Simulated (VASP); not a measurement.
Write the native input for VASP 6.6.1 that does the following.

- Task: single point
- Functional: PBEsol
- Potentials or basis: VASP PAW PBE potentials, release 64 (Mg, Sn_d)
- Cutoff: 600 eV
- k mesh: 6 × 6 × 2
- Occupations: methfessel-paxton, width 0.15 eV
- Spin: no spin polarisation
- Dipole correction: no
- Further INCAR settings: ALGO = Normal; EDIFF = 1e-06; NBANDS = 21

The structure of Mg5Sn lies in POSCAR:

```
Mg5Sn
1.0
    3.2486280000      0.0000000000      0.0000000000
   -1.6243140000      2.8133943754      0.0000000000
    0.0000000000      0.0000000000     15.4885610000
Mg Sn
5 1
Direct
    0.0000000000      0.0000000000      0.1641300000
    0.0000000000      0.0000000000      0.8358700000
    0.6666666667      0.3333333333      0.3339080000
    0.6666666667      0.3333333333      0.6660920000
    0.0000000000      0.0000000000      0.5000000000
    0.6666666667      0.3333333333      0.0000000000
```

These files were run (other wordings do the same):

INCAR

```
SYSTEM = Mg5Sn
ALGO = Normal
EDIFF = 1E-6
ENCUT = 600
GGA = PS
GGA_COMPAT = .False.
ISIF = 2
ISMEAR = 1
LASPH = .True.
LCHARG = .False.
LREAL = .False.
LWAVE = .False.
NBANDS = 21
NELM = 120
PREC = Accurate
SIGMA = 0.15
```

KPOINTS

```
k-points
0
Gamma
  6 6 2
  0 0 0
```

Potentials or basis: VASP PAW PBE potentials, release 64 (Mg, Sn_d).

The run is started by

```bash
$ cat potpaw_PBE.64/Mg/POTCAR potpaw_PBE.64/Sn_d/POTCAR > POTCAR
$ mpirun -np 1 vasp_std > vasp.out
```

It gave:

```json
{
  "Pressure": "-0.8 GPa",
  "Largest force": "0.367 eV/Å",
  "Band gap on the k mesh": "zero (bands 12 and 13 overlap by 1.16 eV)"
}
```

Caveat: the k points lie up to 0.37 Å⁻¹ apart, too coarse for converged energies and pressures of a metal; the PAW data sets were made with another functional, which shifts forces and pressure a little; spin-orbit coupling is left out, which moves the levels of the heavy elements.

It took 2.1 min on 1 thread of Intel Xeon 8259CL (shared host), peak memory 0.32 GiB.
